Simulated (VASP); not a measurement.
## MoS2: single point with PBE+D3(BJ)

MoS2:

```
Mo S
1.0
    -3.13421    0.00000    0.00000
    -1.56711   -2.71431    0.00000
     0.00000    0.00000   18.66356
Mo S
3 6
Direct
  0.66667 0.66667 0.15954
  0.00000 0.00000 0.79763
  0.33333 0.33333 0.47858
  0.66667 0.66667 0.88349
  0.00000 0.00000 0.56445
  0.33333 0.33333 0.24540
  0.66667 0.66667 0.39272
  0.00000 0.00000 0.07367
  0.33333 0.33333 0.71177
```

| Property | Result |
| --- | --- |
| Program | VASP 6.6.1 |
| Task | single point |
| Functional | PBE |
| Dispersion | D3(BJ) |
| Potentials or basis | VASP PAW PBE potentials, release 64 (Mo_sv, S) |
| Cutoff | 500 eV |
| k mesh | 14 × 14 × 3 |
| Occupations | gaussian, width 0.15 eV |
| Spin | no spin polarisation |
| Dipole correction | no |
| Further INCAR settings | ALGO = Normal; EDIFF = 1e-06; NBANDS = 49 |

```yaml
Pressure: -0.3 GPa
Largest_force: 0.137 eV/Å
Band_gap_on_the_k_mesh: zero (bands 39 and 40 overlap by 0.42 eV)
Dispersion_energy_per_atom: -0.432 eV
```

Forces in eV/Å, atoms in the order of the input:
```
Mo   0.000  0.000 -0.030
Mo   0.000  0.000  0.030
Mo   0.000  0.000  0.000
S    0.000  0.000  0.137
S    0.000  0.000 -0.006
S    0.000  0.000  0.013
S    0.000  0.000  0.006
S    0.000  0.000 -0.137
S    0.000  0.000 -0.013
```

Stress tensor (GPa, compression positive):
```
-0.08  0.00  0.00
 0.00 -0.08  0.00
 0.00  0.00 -0.62
```

Levels at points of the mesh, in eV from the Fermi level:
```tsv
k point	band 36	band 37	band 38	band 39	band 40	band 41	band 42	band 43
(0.00, 0.00, 0.00)	-0.78	-0.78	-0.53	-0.26	-0.11	-0.11	-0.05	-0.05
(0.50, 0.00, 0.00)	-2.06	-1.63	-1.46	-1.34	1.34	1.34	1.38	1.82
```

It took 12 min on 1 thread of Oxide Virtual Turin-like Processor, with other jobs on the host, peak memory 0.46 GiB.
